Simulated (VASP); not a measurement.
Input of a VASP 6.6.1 run:

Contents of INCAR:

```
SYSTEM = TaN
ALGO = Normal ; EDIFF = 1E-7
ENCUT = 520 ; GGA = PS
ISIF = 2 ; ISMEAR = 0
LASPH = .TRUE. ; LCHARG = .FALSE.
LREAL = .FALSE. ; LWAVE = .FALSE.
NBANDS = 24 ; NELM = 80
PREC = Accurate ; SIGMA = 0.15
```

File KPOINTS:

```
k-points
0
G
  15 15 8
  0 0 0
```

POSCAR

```
TaN
1.0
    2.8120395214      0.0000000000      0.0000000000
   -1.4060197607      2.4352976620      0.0000000000
    0.0000000000      0.0000000000      5.8600190937
Ta N
2 2
Direct
   -0.0491488825      0.0000000000      0.0000000000
    0.0491488825      0.0000000000      0.5000000000
    0.3333333333      0.6666666667      0.2500000000
    0.6666666667      0.3333333333      0.7500000000
```

Potentials or basis: VASP PAW PBE potentials, release 64 (Ta_pv, N).

Launch:

```console
$ cat potpaw_PBE.64/Ta_pv/POTCAR potpaw_PBE.64/N/POTCAR > POTCAR
$ mpirun -np 1 vasp_std > vasp.out
```

(1) Estimate the largest force.

(2) Predict the band gap on the k mesh.

Answers

(1) 2.291 eV/Å.

(2) zero (bands 16 and 17 overlap by 0.95 eV).

Caveat: the cell differs from its parent crystal (atoms displaced along a vibrational mode, the cell strained); the PAW data sets were made with another functional, which shifts forces and pressure a little; spin-orbit coupling is left out, which moves the levels of the heavy elements.

Run time: the PBEsol single point behind this (4 atoms in its input) took 3.2 min of wall time on one MPI rank of Intel Xeon Platinum 8488C (Sapphire Rapids). The host was shared with other jobs.
